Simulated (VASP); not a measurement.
# SnO2 (Fm-3m) in VASP: a series of runs

The runs below take SnO2 through single point, relaxation of cell and atoms, with r2SCAN.

All numbers are computed with VASP 6.6.1; they aren't measurements. Logs are shortened: lines on timing, memory, paths and dates and some standing lists are left out, and cuts for length are marked.

## Step 1: The cell of the first run

It takes space group Fm-3m (No. 225, cubic). Conventional cell: a = 5.067 Å, b = 5.067 Å, c = 5.067 Å, α = 90.00°, β = 90.00°, γ = 90.00°. Within 2.9 Å of Sn (site symmetry m-3m) lie 8 O at 2.19 Å. Within 2.9 Å of O (site symmetry -43m) lie 4 Sn at 2.19 Å and 6 O at 2.53 Å.

## Step 2: Single point, r2SCAN

Contents of POSCAR:

```
SnO2
1.0
    0.0000000000      2.5335925351      2.5335925351
    2.5335925351      0.0000000000      2.5335925351
    2.5335925351      2.5335925351      0.0000000000
Sn O
1 2
Direct
    0.0000000000      0.0000000000      0.0000000000
    0.2500000000      0.2500000000      0.2500000000
    0.7500000000      0.7500000000      0.7500000000
```

Contents of INCAR.step1:

```
SYSTEM = SnO2
  PREC = Accurate
  ENCUT = 520
  ISMEAR = 0
  SIGMA = 0.02
  LREAL = .False.
  LASPH = .True.
  NELM = 80
  NBANDS = 20
  GGA = PE
  ALGO = Normal
  EDIFF = 1E-4
  LWAVE = .True.
  LCHARG = .False.
```

Contents of INCAR.step2:

```
SYSTEM = SnO2
  PREC = Accurate
  ENCUT = 520
  EDIFF = 1E-6
  ISMEAR = 0
  SIGMA = 0.02
  LREAL = .False.
  LASPH = .True.
  NELM = 80
  ALGO = Normal
  ISIF = 2
  LWAVE = .False.
  LCHARG = .True.
  METAGGA = R2SCAN
  LMIXTAU = .True.
  LELF = .True.
  LVHAR = .True.
  NBANDS = 20
  ISTART = 1
```

Contents of KPOINTS:

```
Automatic mesh
0
Gamma
  10 10 10
  0 0 0
```

Potentials or basis: VASP PAW PBE potentials, release 64 (Sn_d, O).

Command:

```sh
cat potpaw_PBE.64/Sn_d/POTCAR potpaw_PBE.64/O/POTCAR > POTCAR
cp INCAR.step1 INCAR
mpirun -np 1 vasp_std > vasp.out
cp INCAR.step2 INCAR
mpirun -np 1 vasp_std > vasp.out
```

OUTCAR:

```text
SYSTEM = SnO2
   PREC = Accurate
   ENCUT = 520
   EDIFF = 1E-6
   ISMEAR = 0
   LREAL = .False.
   LASPH = .True.
   NELM = 80
   ISIF = 2
   METAGGA = R2SCAN
   ISTART = 1

 ion  position               nearest neighbor table
   1  0.000  0.000  0.000-   3 2.19   3 2.19   3 2.19   2 2.19   3 2.19   2 2.19   2 2.19   2 2.19

   2  0.250  0.250  0.250-   1 2.19   1 2.19   1 2.19   1 2.19
   3  0.750  0.750  0.750-   1 2.19   1 2.19   1 2.19   1 2.19

  LATTYP: Found a face centered cubic cell.
 ALAT       =     5.0671850702

  Lattice vectors:

 A1 = (   0.0000000000,   2.5335925351,   2.5335925351)
 A2 = (   2.5335925351,   0.0000000000,   2.5335925351)
 A3 = (   2.5335925351,   2.5335925351,   0.0000000000)

Analysis of symmetry for initial positions (statically):
=====================================================================
 Subroutine PRICEL returns:
 Original cell was already a primitive cell.

 Routine SETGRP: Setting up the symmetry group for a
 face centered cubic supercell.

 Subroutine GETGRP returns: Found 48 space group operations
 (whereof 48 operations were pure point group operations)
 out of a pool of 48 trial point group operations.

The static configuration has the point symmetry O_h .

Analysis of symmetry for dynamics (positions and initial velocities):
=====================================================================
 Subroutine PRICEL returns:
 Original cell was already a primitive cell.

 Routine SETGRP: Setting up the symmetry group for a
 face centered cubic supercell.

 Subroutine GETGRP returns: Found 48 space group operations
 (whereof 48 operations were pure point group operations)
 out of a pool of 48 trial point group operations.

The dynamic configuration has the point symmetry O_h .

 Subroutine INISYM returns: Found 48 space group operations
 (whereof 48 operations are pure point group operations),
 and found     1 'primitive' translations

----------------------------------------------------------------------------------------

                                     Primitive cell

  volume of cell :      32.5267

  direct lattice vectors                    reciprocal lattice vectors
     0.000000000  2.533592535  2.533592535    -0.197348229  0.197348229  0.197348229
     2.533592535  0.000000000  2.533592535     0.197348229 -0.197348229  0.197348229
     2.533592535  2.533592535  0.000000000     0.197348229  0.197348229 -0.197348229

  length of vectors
     3.583040925  3.583040925  3.583040925     0.341817160  0.341817160  0.341817160

  position of ions in fractional coordinates (direct lattice)
     0.000000000  0.000000000  0.000000000
     0.250000000  0.250000000  0.250000000
     0.750000000  0.750000000  0.750000000

  ion indices of the primitive-cell ions
   primitive index   ion index
                 1           1
                 2           2
                 3           3

----------------------------------------------------------------------------------------

 KPOINTS: Automatic mesh

Automatic generation of k-mesh.
 Grid dimensions read from file:
 generate k-points for:   10   10   10

 Generating k-lattice:

  Cartesian coordinates                     Fractional coordinates (reciprocal lattice)
    -0.019734823  0.019734823  0.019734823     0.100000000  0.000000000  0.000000000
     0.019734823 -0.019734823  0.019734823     0.000000000  0.100000000  0.000000000
     0.019734823  0.019734823 -0.019734823     0.000000000  0.000000000  0.100000000

  Length of vectors
     0.034181716  0.034181716  0.034181716

  Shift w.r.t. Gamma in fractional coordinates (k-lattice)
     0.000000000  0.000000000  0.000000000

 Subroutine IBZKPT returns following result:
 ===========================================

 Found     47 irreducible k-points:

 Following reciprocal coordinates:
            Coordinates               Weight
  0.000000  0.000000  0.000000      1.000000
  0.100000  0.000000  0.000000      8.000000
  0.200000  0.000000  0.000000      8.000000
  0.300000  0.000000  0.000000      8.000000
  0.400000  0.000000  0.000000      8.000000
  0.500000  0.000000  0.000000      4.000000
[... 16 lines left out ...]
  0.300000  0.300000  0.000000      6.000000
  0.400000  0.300000  0.000000     24.000000
 [... further k-points ...]
   k-points           NKPTS =     47   k-points in BZ     NKDIM =     47   number of bands    NBANDS=     20
   number of dos      NEDOS =    301   number of ions     NIONS =      3
   total plane-waves  NPLWV =  21952
   dimension x,y,z NGX =    28 NGY =   28 NGZ =   28
   dimension x,y,z NGXF=    56 NGYF=   56 NGZF=   56
   ions per type =               1   2
   NGX,Y,Z   is equivalent  to a cutoff of  12.99, 12.99, 12.99 a.u.
   NGXF,Y,Z  is equivalent  to a cutoff of  25.98, 25.98, 25.98 a.u.
 SYSTEM =  SnO2
   PREC   = accura    normal or accurate (medium, high low for compatibility)
   ISTART =      1    job   : 0-new  1-cont  2-samecut
   ICHARG =      0    charge: 1-file 2-atom 10-const
   ISPIN  =      1    spin polarized calculation?
   LNONCOLLINEAR =      F non collinear calculations
   LSORBIT =      F    spin-orbit coupling
   LASPH  =      T    aspherical Exc in radial PAW
   ENCUT  =  520.0 eV  38.22 Ry    6.18 a.u.   6.66  6.66  6.66*2*pi/ulx,y,z
   NELM   =     80;   NELMIN=  2; NELMDL=  0     # of ELM steps
   EDIFF  = 0.1E-05   stopping-criterion for ELM
   LREAL  =      F    real-space projection
   EDIFFG = 0.1E-04   stopping-criterion for IOM
   NSW    =      0    number of steps for IOM
   IBRION =     -1    ionic relax: 0-MD 1-quasi-New 2-CG
   NFREE  =      0    steps in history (QN), initial steepest desc. (CG)
   ISIF   =      2    stress and relaxation
   ISYM   =      2    0-nonsym 1-usesym 2-fastsym
   POTIM  = 0.5000    time-step for ionic-motion
   TEBEG  =    0.0;   TEEND  =   0.0 temperature during run
   PSTRESS=    0.0 pullay stress
   NELECT =      26.0000    total number of electrons
   NUPDOWN=      -1.0000    fix difference up-down
   EMIN   =  10.00;   EMAX   =-10.00  energy-range for DOS
   EFERMI =   0.00;   METHOD = LEGACY
   ISMEAR =     0;   SIGMA  =   0.02  broadening in eV -4-tet -1-fermi 0-gaus
   EFERMI_NEDOS =   21; number of points for ismear=-14 and -15
   IALGO  =     38    algorithm
   IMIX   =      4    mixing-type and parameters
     AMIX     =   0.40;   BMIX     =  1.00
     AMIX_MAG =   1.60;   BMIX_MAG =  1.00
  volume/ion in A,a.u.               =      10.84        73.17
  Fermi-wavevector in a.u.,A,eV,Ry     =   1.519331  2.871120 31.407252  2.308368
  Thomas-Fermi vector in A             =   2.628332
   LORBIT       =      0    0 simple, 1 ext, 2 COOP (PROOUT), +10 PAW based schemes
   METAGGA = R2SCAN    functional components
   LHFCALC =     F    Hartree Fock is set to
   AEXX    =    0.0000 exact exchange contribution
   IVDW    =     0    specifies the selected vdW correction
   LEPSILON=     F    determine dielectric tensor
   LRPA    =     F    only Hartree local field effects (RPA)
 non-spin polarized calculation
 Gauss-broadening in eV      SIGMA  =   0.02
  energy-cutoff  :      520.00
  volume of cell :       32.53
 maximum number of plane-waves:       895
   NGX = 13   NGY = 13   NGZ = 13

 number of electron      25.9999988 magnetization

 Free energy of the ion-electron system (eV)
  ---------------------------------------------------
  ext. energy  EPLUGINS =         0.00000000
  ---------------------------------------------------
  free energy    TOTEN  =       -41.48160110 eV

  energy without entropy =      -41.48160110  energy(sigma->0) =      -41.48160110

 E-fermi :   7.8143     XC(G=0): -12.7658

 val. band max:        7.6977781728   @ k =  -0.3000   0.5000   0.2000
 cond. band min:       8.5616649297   @ k =   0.0000   0.0000   0.0000
 fundamental gap:      0.8638867569
 Fermi energy:         7.8142524624

 k-point     1 :       0.0000    0.0000    0.0000
  band No.  band energies     occupation
      1     -13.4459      2.00000
      2     -13.4458      2.00000
      3     -13.4458      2.00000
      4     -13.2581      2.00000
      5     -13.2581      2.00000
      6     -12.9851      2.00000
[... 12 lines left out ...]
     19      23.9545      0.00000
     20      23.9545      0.00000

 k-point     2 :       0.1000    0.0000    0.0000
  band No.  band energies     occupation
      1     -13.5027      2.00000
      2     -13.4374      2.00000
      3     -13.4374      2.00000
      4     -13.2585      2.00000
      5     -13.2585      2.00000
      6     -12.8775      2.00000
[... 12 lines left out ...]
     19      23.9893      0.00000
     20      23.9893      0.00000

 k-point     3 :       0.2000    0.0000    0.0000
  band No.  band energies     occupation
      1     -13.6673      2.00000
      2     -13.4177      2.00000
      3     -13.4176      2.00000
      4     -13.2572      2.00000
      5     -13.2572      2.00000
      6     -12.5319      2.00000
[... 12 lines left out ...]
     19      24.0764      0.00000
     20      24.0764      0.00000

 k-point     4 :       0.3000    0.0000    0.0000
  band No.  band energies     occupation
      1     -13.8651      2.00000
      2     -13.3996      2.00000
      3     -13.3996      2.00000
      4     -13.2489      2.00000
      5     -13.2489      2.00000
      6     -11.9785      2.00000
[... 12 lines left out ...]
     19      24.1376      0.00000
     20      24.8754      0.00000

 k-point     5 :       0.4000    0.0000    0.0000
  band No.  band energies     occupation
      1     -14.0150      2.00000
      2     -13.3911      2.00000
      3     -13.3911      2.00000
      4     -13.2358      2.00000
      5     -13.2358      2.00000
      6     -11.3159      2.00000
[... 12 lines left out ...]
     19      24.0575      0.00000
     20      24.4925      0.00000
[... 353 lines left out ...]
      6     -11.1178      2.00000
[... 12 lines left out ...]
     19      24.0649      0.00000
     20      27.7802      0.00000

 k-point    22 :      -0.2000    0.2000    0.0000
  band No.  band energies     occupation
      1     -13.7647      2.00000
      2     -13.5800      2.00000
      3     -13.3804      2.00000
      4     -13.2697      2.00000
      5     -13.2556      2.00000
      6     -11.7628      2.00000
[... 12 lines left out ...]
     19      23.9984      0.00000
     20      27.0661      0.00000

 k-point    23 :       0.3000    0.3000    0.0000
  band No.  band energies     occupation
      1     -13.9295      2.00000
      2     -13.3341      2.00000
      3     -13.3341      2.00000
      4     -13.3069      2.00000
      5     -13.2285      2.00000
      6     -11.9586      2.00000
[... 12 lines left out ...]
     19      25.0276      0.00000
     20      28.7618      0.00000

 k-point    24 :       0.4000    0.3000    0.0000
  band No.  band energies     occupation
      1     -14.0057      2.00000
      2     -13.3751      2.00000
      3     -13.3144      2.00000
      4     -13.3139      2.00000
      5     -13.2226      2.00000
      6     -11.5631      2.00000
[... 12 lines left out ...]
     19      25.3720      0.00000
     20      28.0146      0.00000

 [... further k-points ...]
[... 5 lines left out ...]
  --------------------------------------------------------------------------------------
  -------------------------------------------------------------------------------------
  Total        0.2739907      0.2739907      0.2739907      0.0000000      0.0000000      0.0000000
  in kB       13.4960339     13.4960339     13.4960339      0.0000000      0.0000000      0.0000000
  external PRESSURE =      13.4960339 kB  Pullay stress =       0.0000000 kB

 VOLUME and BASIS-vectors are now :
 -----------------------------------------------------------------------------
  energy-cutoff  :      520.00
  volume of cell :       32.53
      direct lattice vectors                 reciprocal lattice vectors
     0.000000000  2.533592535  2.533592535    -0.197348229  0.197348229  0.197348229
     2.533592535  0.000000000  2.533592535     0.197348229 -0.197348229  0.197348229
     2.533592535  2.533592535  0.000000000     0.197348229  0.197348229 -0.197348229

 POSITION                                       TOTAL-FORCE (eV/Angst)
 -----------------------------------------------------------------------------------
      0.00000      0.00000      0.00000        -0.000000      0.000000     -0.000000
      1.26680      1.26680      1.26680         0.000000      0.000000      0.000000
      3.80039      3.80039      3.80039        -0.000000     -0.000000     -0.000000
 -----------------------------------------------------------------------------------
    total drift:                                0.000000     -0.000000      0.000000

  FREE ENERGIE OF THE ION-ELECTRON SYSTEM (eV)
  ---------------------------------------------------
  free  energy   TOTEN  =       -41.4816010971 eV

  energy  without entropy=      -41.4816010971  energy(sigma->0) =      -41.48160110
```

Run time: 1.9 min. Hardware: 1 thread of Intel Xeon Platinum 8375C at 2.90GHz (Ice Lake), shared host; peak memory 0.18 GiB.

What came out:

- Free energy: -41.4816 eV
- Pressure: 1.3 GPa
- Band gap on the k mesh: 0.86 eV (least direct gap 2.29 eV)

Caveat: the PAW data sets were made with another functional, which shifts forces and pressure a little; spin-orbit coupling is left out, which moves the levels of the heavy elements. A k mesh can miss the band edges.

## Step 3: Relaxation of cell and atoms, r2SCAN

Contents of POSCAR:

```
SnO2
1.0
    0.0000000000      2.5324160762      2.5324160762
    2.5324160762      0.0000000000      2.5324160762
    2.5324160762      2.5324160762      0.0000000000
Sn O
1 2
Direct
    0.0000000000      0.0000000000      0.0000000000
    0.2500000000      0.2500000000      0.2500000000
    0.7500000000      0.7500000000      0.7500000000
```

Contents of INCAR.step1:

```
ALGO = Normal
EDIFF = 1E-4
ENCUT = 600
GGA = PE
ISMEAR = 0
LASPH = True
LCHARG = False
LREAL = False
LWAVE = True
NELM = 60
PREC = Accurate
SIGMA = 0.02
```

Contents of INCAR.step2:

```
ALGO = Normal
EDIFF = 1E-6
EDIFFG = -0.01
ENCUT = 600
IBRION = 2
ISIF = 3
ISMEAR = 0
ISTART = 1
LASPH = True
LCHARG = False
LMIXTAU = True
LREAL = False
LWAVE = False
METAGGA = R2SCAN
NELM = 60
NSW = 80
PREC = Accurate
SIGMA = 0.02
```

Contents of KPOINTS:

```
k-points
0
Gamma
  10 10 10
```

Potentials or basis: VASP PAW PBE potentials, release 64 (Sn_d, O).

Command:

```sh
cat potpaw_PBE.64/Sn_d/POTCAR potpaw_PBE.64/O/POTCAR > POTCAR
cp INCAR.step1 INCAR
mpirun -np 1 vasp_std > vasp.out
cp INCAR.step2 INCAR
mpirun -np 1 vasp_std > vasp.out
```

OUTCAR:

```text
EDIFF = 1E-6
   EDIFFG = -0.01
   ENCUT = 600
   IBRION = 2
   ISIF = 3
   ISMEAR = 0
   ISTART = 1
   LASPH = True
   LREAL = False
   METAGGA = R2SCAN
   NELM = 60
   NSW = 80
   PREC = Accurate

 ion  position               nearest neighbor table
   1  0.000  0.000  0.000-   3 2.19   3 2.19   3 2.19   2 2.19   2 2.19   2 2.19   3 2.19   2 2.19

   2  0.250  0.250  0.250-   1 2.19   1 2.19   1 2.19   1 2.19
   3  0.750  0.750  0.750-   1 2.19   1 2.19   1 2.19   1 2.19

  LATTYP: Found a face centered cubic cell.
 ALAT       =     5.0648321524

  Lattice vectors:

 A1 = (   0.0000000000,   2.5324160762,   2.5324160762)
 A2 = (   2.5324160762,   0.0000000000,   2.5324160762)
 A3 = (   2.5324160762,   2.5324160762,   0.0000000000)

[... 253 lines left out ...]

 Free energy of the ion-electron system (eV)
  ---------------------------------------------------
  ext. energy  EPLUGINS =         0.00000000
  ---------------------------------------------------
  free energy    TOTEN  =       -41.48949310 eV

  energy without entropy =      -41.48949310  energy(sigma->0) =      -41.48949310

 E-fermi :   7.7714     XC(G=0): -12.7353

 val. band max:        7.6229464283   @ k =  -0.3000   0.5000   0.2000
 cond. band min:       8.4346338751   @ k =   0.0000   0.0000   0.0000
 fundamental gap:      0.8116874469
 Fermi energy:         7.7713575975

 k-point     1 :       0.0000    0.0000    0.0000
  band No.  band energies     occupation
      1     -13.5227      2.00000
      2     -13.5227      2.00000
      3     -13.5227      2.00000
      4     -13.3395      2.00000
      5     -13.3395      2.00000
      6     -13.0121      2.00000
[... 457 lines left out ...]
      4     -13.3939      2.00000
      5     -13.3046      2.00000
      6     -11.6056      2.00000
[... 9 lines left out ...]
     16      19.5565      0.00000
     17      19.7799      0.00000

 [... further k-points ...]
[... 5 lines left out ...]
  --------------------------------------------------------------------------------------
  -------------------------------------------------------------------------------------
  Total       -0.0045717     -0.0045717     -0.0045717     -0.0000000      0.0000000      0.0000000
  in kB       -0.2240658     -0.2240658     -0.2240658     -0.0000000      0.0000000      0.0000000
  external PRESSURE =      -0.2240658 kB  Pullay stress =       0.0000000 kB
[... 18 lines left out ...]
  FREE ENERGIE OF THE ION-ELECTRON SYSTEM (eV)
  ---------------------------------------------------
  free  energy   TOTEN  =       -41.4894931014 eV

  energy  without entropy=      -41.4894931014  energy(sigma->0) =      -41.48949310

 reached required accuracy - stopping structural energy minimisation
```

OSZICAR.step1:

```text
N       E                     dE             d eps       ncg     rms          rms(c)
DAV:   1     0.246188849840E+03    0.24619E+03   -0.15453E+04  1656   0.263E+03
DAV:   2    -0.458005393433E+00   -0.24665E+03   -0.23938E+03  1879   0.526E+02
DAV:   3    -0.205530925472E+02   -0.20095E+02   -0.19818E+02  1777   0.145E+02
DAV:   4    -0.210636935484E+02   -0.51060E+00   -0.50975E+00  1954   0.235E+01
DAV:   5    -0.210744126776E+02   -0.10719E-01   -0.10718E-01  2031   0.329E+00    0.110E+01
DAV:   6    -0.178602301444E+02    0.32142E+01   -0.13588E+01  2390   0.671E+01    0.389E+00
DAV:   7    -0.178836253943E+02   -0.23395E-01   -0.68058E-01  1677   0.662E+00    0.196E+00
DAV:   8    -0.178711072454E+02    0.12518E-01   -0.74986E-02  1829   0.326E+00    0.366E-01
DAV:   9    -0.178689042530E+02    0.22030E-02   -0.16021E-02  2460   0.209E+00    0.837E-02
DAV:  10    -0.178694047239E+02   -0.50047E-03   -0.13766E-03  1696   0.420E-01    0.246E-02
DAV:  11    -0.178694034037E+02    0.13202E-05   -0.65916E-05  1459   0.143E-01
   1 F= -.17869403E+02 E0= -.17869403E+02  d E =-.189261E-27
```

It took 5.2 min on 1 thread of Intel Xeon Platinum 8375C at 2.90GHz (Ice Lake), shared host; peak memory 0.2 GiB.

What came out:

| Property | Result |
| --- | --- |
| Free energy | -41.4895 eV |
| Relaxed volume | 10.90 Å³/atom |
| Relaxed cell | a = 3.589 Å, b = 3.589 Å, c = 3.589 Å, α = 60.00°, β = 60.00°, γ = 60.00° |
| Space group after relaxing (to 0.1 Å) | Fm-3m (No. 225) |
| Energy gained by relaxing | 0.3 meV/atom |
| Ionic steps | 3 |
| Pressure after relaxing | 0.0 GPa |
| Band gap on the k mesh | 0.81 eV (least direct gap 2.23 eV) |

Step by step:
```csv
step,energy change (eV),largest force (eV/Å),pressure (GPa),volume (Å³)
1,0.0000,0.0000,1.44,32.48
2,0.0004,0.0000,-1.71,32.94
3,-0.0009,0.0000,-0.02,32.69
```

Final structure:
```cif
data_structure
_symmetry_space_group_name_H-M 'P 1'
_symmetry_Int_Tables_number 1
_cell_length_a 3.5890
_cell_length_b 3.5890
_cell_length_c 3.5890
_cell_angle_alpha 60.000
_cell_angle_beta 60.000
_cell_angle_gamma 60.000
_cell_volume 32.69
loop_
_atom_site_label
_atom_site_type_symbol
_atom_site_fract_x
_atom_site_fract_y
_atom_site_fract_z
_atom_site_occupancy
Sn1 Sn 0.00000 0.00000 0.00000 1
O1 O 0.25000 0.25000 0.25000 1
O2 O 0.75000 0.75000 0.75000 1
```

Levels at points of the mesh, in eV from the valence-band top:
```tsv
k point	band 11	band 12	band 13	band 14	band 15	band 16
(0.00, 0.00, 0.00)	-1.42	-1.42	-1.42	0.81	7.88	7.88
(0.50, 0.00, 0.00)	-3.45	-2.18	-2.18	5.50	8.60	11.36
(0.50, 0.50, 0.00)	-0.20	-0.20	-0.12	3.83	8.05	10.46
```

Caveat: the PAW data sets were made with another functional, which shifts forces and pressure a little; spin-orbit coupling is left out, which moves the levels of the heavy elements.
